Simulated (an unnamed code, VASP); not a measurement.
# ZrS2 in VASP and in the unnamed code

```
Zr S
1.0
    11.07415    0.00000    0.00000
    -5.53707    9.59049    0.00000
     0.00000    0.00000   12.08215
Zr S
18 36
Direct
  0.00000 0.00000 0.00000
  0.00000 0.00000 0.50000
  0.00000 0.33333 0.00000
  0.00000 0.33333 0.50000
  0.00000 0.66667 0.00000
  0.00000 0.66667 0.50000
  0.33333 0.00000 0.00000
  0.33333 0.00000 0.50000
  0.33333 0.33333 0.00000
  0.33333 0.33333 0.50000
  0.33333 0.66667 0.00000
  0.33333 0.66667 0.50000
  0.66667 0.00000 0.00000
  0.66667 0.00000 0.50000
  0.66667 0.33333 0.00000
  0.66667 0.33333 0.50000
  0.66667 0.66667 0.00000
  0.66667 0.66667 0.50000
  0.22222 0.11111 0.38105
  0.22222 0.11111 0.88104
  0.22222 0.44444 0.38105
  0.22222 0.44444 0.88104
  0.22222 0.77778 0.38105
  0.22222 0.77778 0.88104
  0.55556 0.11111 0.38105
  0.55556 0.11111 0.88104
  0.55556 0.44444 0.38105
  0.55556 0.44444 0.88104
  0.55556 0.77778 0.38105
  0.55556 0.77778 0.88104
  0.88889 0.11111 0.38105
  0.88889 0.11111 0.88104
  0.88889 0.44444 0.38105
  0.88889 0.44444 0.88104
  0.88889 0.77778 0.38105
  0.88889 0.77778 0.88104
  0.11111 0.22222 0.11896
  0.11111 0.22222 0.61896
  0.11111 0.55556 0.11896
  0.11111 0.55556 0.61896
  0.11111 0.88889 0.11896
  0.11111 0.88889 0.61896
  0.44444 0.22222 0.11896
  0.44444 0.22222 0.61896
  0.44444 0.55556 0.11896
  0.44444 0.55556 0.61896
  0.44444 0.88889 0.11896
  0.44444 0.88889 0.61896
  0.77778 0.22222 0.11896
  0.77778 0.22222 0.61896
  0.77778 0.55556 0.11896
  0.77778 0.55556 0.61896
  0.77778 0.88889 0.11896
  0.77778 0.88889 0.61896
```

Alike in both runs: task single point; functional PBE; k mesh 3 × 3 × 1; occupations gaussian, width 0.05 eV; no spin polarisation.

```csv
,VASP,unnamed code
version,VASP 6.6.1,unnamed code
potentials or method,"VASP PAW PBE potentials, release 64 (Zr_sv, S)","scalar-relativistic, plane waves, PAW"
plane-wave cutoff (eV),500,420
valence electrons in the cell,432,432
```

The unnamed code gave:

| Property | Result |
| --- | --- |
| gap on the k mesh at the Fermi level (eV) | 1.06 |
| rms of the force components (eV/Å) | 0.018 |

Question: Which values does VASP return?

Answer: gap on the k mesh at the Fermi level (eV): 1.06; rms of the force components (eV/Å): 0.019.

Atom by atom the forces differ by 0.001 eV/Å (rms over components). The unnamed code's warnings: structure snapped to symmetry.

The k mesh is coarse, so the values compare programs but aren't converged.

Cost of the runs:

- unnamed code: 9.1 s of wall time on 8 threads of an Arm Neoverse V2, started by `dft run input.yaml --threads 8 --pin off --max-ram 16384MiB --backend cpu --events-out ev --progress --plain --runs-dir out`.

Each time is that of a single run on a shared host, so it is rough. A run may also have computed things that aren't shown. The unnamed code was a development build.
